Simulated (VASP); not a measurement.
Wanted: the native input for a VASP 6.6.1 run.

* Task: single point
* Functional: PBEsol
* Potentials or basis: VASP PAW PBE potentials, release 64 (Ta_sv_GW, N)
* Cutoff: 700 eV
* k mesh: 4 × 4 × 6
* Occupations: gaussian, width 0.05 eV
* Spin: collinear spin
* Starting moments: [2.0, 2.0, 2.0, 0.0, 0.0, 0.0] μB
* Hubbard terms: Ta d U = 5.0 eV
* Dipole correction: no
* Further INCAR settings: ALGO = Normal; EDIFF = 1e-06; NBANDS = 40

The structure of TaN lies in POSCAR:

```
TaN
1.0
    5.1960001500      0.0000000000      0.0000000000
   -2.5980000800      4.4998681300      0.0000000000
    0.0000000000      0.0000000000      2.9109996000
Ta N
3 3
Direct
    0.3333333333      0.6666666667      0.5000000000
    0.6666666667      0.3333333333      0.5000000000
    0.0000000000      0.0000000000      0.0000000000
    0.3928500000      0.0000000000      0.0000000000
    0.6071500000      0.6071500000      0.0000000000
    0.0000000000      0.3928500000      0.0000000000
```

The input as run:

INCAR

```
SYSTEM = TaN
PREC = Accurate ; ENCUT = 700
EDIFF = 1E-6 ; ISMEAR = 0
SIGMA = 0.05 ; LREAL = .FALSE.
LASPH = .TRUE. ; NELM = 200
ALGO = Normal ; ISIF = 2
LWAVE = .FALSE. ; LCHARG = .TRUE.
ISPIN = 2 ; MAGMOM = 2 2 2 0 0 0
LORBIT = 11 ; LMAXMIX = 4
LDAU = .TRUE. ; LDAUTYPE = 2
LDAUL = 2 -1 ; LDAUU = 5 0
LDAUJ = 0 0 ; LDAUPRINT = 1
GGA = PS ; LELF = .TRUE.
LVHAR = .TRUE. ; NBANDS = 40
GGA_COMPAT = .FALSE.
```

KPOINTS

```
regular mesh
0
G
  4 4 6
  0 0 0
```

Potentials or basis: VASP PAW PBE potentials, release 64 (Ta_sv_GW, N).

Run with:

```console
$ cat potpaw_PBE.64/Ta_sv_GW/POTCAR potpaw_PBE.64/N/POTCAR > POTCAR
$ mpirun -np 1 vasp_std > vasp.out
```

Results of the run:

The pressure is 12.3 GPa and the largest force is 0.364 eV/Å. The band gap on the k mesh is zero (filled and empty bands overlap) and the net moment is 0.00 μB per cell. The valence electrons inside the program's atomic spheres are Ta 11.57, 11.78 (each value once); N 3.80.

Caveat: the cell stands under pressure; the PAW data sets were made with another functional, which shifts forces and pressure a little; spin-orbit coupling is left out, which moves the levels of the heavy elements.

Run time: 4.9 min on 1 thread of AMD EPYC 7R43 64-Core Processor (Zen 3) (shared host), peak memory 0.32 GiB.
